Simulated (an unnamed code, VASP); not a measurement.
# Two plane-wave programs on MgSe

INCAR

```
SYSTEM = MgSe
PREC = Accurate ; ENCUT = 600
EDIFF = 1E-6 ; ISMEAR = 0
SIGMA = 0.02 ; LREAL = .False.
LASPH = .True. ; NELM = 120
ALGO = Normal ; ISIF = 2
LWAVE = .False. ; LCHARG = .False.
GGA = PS ; NBANDS = 11
GGA_COMPAT = .False.
```

Contents of KPOINTS:

```
regular mesh
0
Gamma
  8 8 8
  0 0 0
```

POSCAR

```
MgSe
1.0
    0.0000000000      3.2100666385      3.2100666385
    3.2100666385      0.0000000000      3.2100666385
    3.2100666385      3.2100666385      0.0000000000
Mg Se
1 1
Direct
    0.0000000000      0.0000000000      0.0000000000
    0.7500000000      0.7500000000      0.7500000000
```

Input for the unnamed code:

```yaml
crystal:
  lattice:
    - [0.0, 3.2100666385, 3.2100666385]
    - [3.2100666385, 0.0, 3.2100666385]
    - [3.2100666385, 3.2100666385, 0.0]
  atoms:
    - { symbol: Mg, position: [0.0, 0.0, 0.0] }
    - { symbol: Se, position: [0.75, 0.75, 0.75] }
basis:
  ecutwfc: 420
kpoints:
  mp_grid: { grid: [8, 8, 8] }
hamiltonian:
  xc: pbesol
scf:
  occupations: { method: gaussian, width: 0.02 }
output:
  forces: true
  stress: true
  eigenvalues: true
```

Alike in both runs: task single point; functional PBEsol; k mesh 8 × 8 × 8; occupations gaussian, width 0.02 eV; no spin polarisation.

|  | VASP | unnamed code |
| --- | --- | --- |
| version | VASP 6.6.1 | unnamed code |
| potentials or method | VASP PAW PBE potentials, release 64 (Mg, Se), cutoff 600 eV | scalar-relativistic, plane waves, PAW |
| valence electrons in the cell | 8 | 26 |

|  | VASP | unnamed code | unnamed code less VASP |
| --- | --- | --- | --- |
| gap on the k mesh at the Fermi level (eV) | 1.64 | 1.64 | +0.003 |
| least direct gap on the mesh (eV) | 1.64 | 1.64 | +0.003 |
| pressure (GPa) | -6.9 | -6.9 | +0.04 |

VASP's potentials were made for PBE, not for PBEsol. VASP's potentials hold 8 valence electrons a cell and the unnamed code's 26, so a difference there can come from the potentials and not from the codes.
